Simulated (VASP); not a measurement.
Wanted: the native input for a VASP 6.6.1 run.

| Item | Value |
| --- | --- |
| Task | relaxation of cell and atoms |
| Functional | PBE |
| Potentials or basis | VASP PAW PBE potentials, release 64 (Be, B, H) |
| Cutoff | 600 eV |
| k mesh | 6 × 6 × 6 |
| Occupations | gaussian, width 0.1 eV |
| Spin | no spin polarisation |
| Dipole correction | no |
| Further INCAR settings | ALGO = Normal; EDIFF = 1e-07; IBRION = 2; EDIFFG = -0.04; NSW = 90; ISIF = 3 |

The structure of Be2BH6 lies in POSCAR:

```
Be2BH6
1.0
    0.0000000000      2.8064719362      2.8064719362
    2.8064719362      0.0000000000      2.8064719362
    2.8064719362      2.8064719362      0.0000000000
Be B H
2 1 6
Direct
    0.2500000000      0.2500000000      0.2500000000
    0.7500000000      0.7500000000      0.7500000000
    0.0000000000      0.0000000000      0.0000000000
    0.7419835953      0.2580164047      0.2580164047
    0.2580164047      0.7419835953      0.7419835953
    0.2580164047      0.7419835953      0.2580164047
    0.7419835953      0.2580164047      0.7419835953
    0.2580164047      0.2580164047      0.7419835953
    0.7419835953      0.7419835953      0.2580164047
```

This cell differs from its parent crystal: atoms taken out.

The input as run:

INCAR

```
SYSTEM = Be2BH6
PREC = Accurate
ENCUT = 600
EDIFF = 1E-7
ISMEAR = 0
SIGMA = 0.1
LREAL = .False.
LASPH = .True.
NELM = 120
ALGO = Normal
ISIF = 3
LWAVE = .False.
LCHARG = .False.
GGA = PE
IBRION = 2
NSW = 90
EDIFFG = -0.04
GGA_COMPAT = .False.
NELMIN = 4
```

KPOINTS

```
Automatic mesh
0
Gamma
  6 6 6
  0 0 0
```

Potentials or basis: VASP PAW PBE potentials, release 64 (Be, B, H).

The run is started by

```bash
$ cat potpaw_PBE.64/Be/POTCAR potpaw_PBE.64/B/POTCAR potpaw_PBE.64/H/POTCAR > POTCAR
$ mpirun -np 1 vasp_std > vasp.out
```

Results of the run:

- Relaxed volume: 4.87 Å³/atom
- Relaxed cell: a = 3.958 Å, b = 3.958 Å, c = 3.958 Å, α = 60.00°, β = 60.00°, γ = 60.00°
- Space group after relaxing (to 0.1 Å): Fm-3m (No. 225)
- Energy gained by relaxing: 0.4 meV/atom
- Ionic steps: 2
- Pressure after relaxing: -1.0 GPa
- Largest force after relaxing: 0.034 eV/Å
- Band gap on the k mesh: zero (an odd number of electrons rules out a gap without spin polarisation)

Caveat: the cell differs from its parent crystal (atoms taken out); an odd number of electrons without spin polarisation forces a metal; a magnetic or distorted state may lie lower.

It took 11 s on 1 thread of Intel Xeon 8481C (shared host), peak memory 0.17 GiB.
